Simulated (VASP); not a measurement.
A run of VASP 6.6.1 is set up as follows.

The input INCAR:

```
PREC = Accurate
ENCUT = 600
EDIFF = 1E-7
ISMEAR = 0
SIGMA = 0.02
LREAL = F
LASPH = T
NELM = 120
ALGO = Normal
ISIF = 3
LWAVE = F
LCHARG = F
GGA = PE
IBRION = 2
NSW = 100
EDIFFG = -0.01
GGA_COMPAT = F
NELMIN = 4
```

File KPOINTS:

```
regular mesh
0
Gamma
  6 6 6
```

File POSCAR:

```
LuH3
1.0
    4.1156657709      0.0000000000      0.0000000000
    0.0000000000      4.1156657709      0.0000000000
    0.0000000000      0.0000000000      4.1156657709
Lu H
1 3
Direct
    0.0000000000      0.0000000000      0.0000000000
    0.5000000000      0.0000000000      0.0000000000
    0.0000000000      0.5000000000      0.0000000000
    0.0000000000      0.0000000000      0.5000000000
```

Potentials or basis: VASP PAW PBE potentials, release 64 (Lu, H).

Run with:

```console
$ cat potpaw_PBE.64/Lu/POTCAR potpaw_PBE.64/H/POTCAR > POTCAR
$ mpirun -np 1 vasp_std > vasp.out
```

Q: Predict the space group after relaxing (to 0.1 Å).

A: Pm-3m (No. 221).

Q: What does it give for the relaxed volume?

A: 17.60 Å³/atom.

Q: Predict the relaxed cell.

A: a = 4.129 Å, b = 4.129 Å, c = 4.129 Å, α = 90.00°, β = 90.00°, γ = 90.00°.

Q: Predict the band gap on the k mesh.

A: 2.69 eV (least direct gap 3.03 eV).

Final structure:
```yaml
crystal:
  lattice:
    - [4.12921, 0.00000, 0.00000]
    - [0.00000, 4.12921, 0.00000]
    - [0.00000, 0.00000, 4.12921]
  atoms:
    - { symbol: Lu, position: [0.00000, 0.00000, 0.00000] }
    - { symbol: H, position: [0.50000, 0.00000, 0.00000] }
    - { symbol: H, position: [0.00000, 0.50000, 0.00000] }
    - { symbol: H, position: [0.00000, 0.00000, 0.50000] }
```

Caveat: spin-orbit coupling is left out, which moves the levels of the heavy elements. A k mesh can miss the band edges.

Timing: the PBE cell relaxation behind this (4 atoms in its input) took 88 s (wall time) on one MPI rank of Intel Xeon (Emerald Rapids). The host was shared with other jobs.
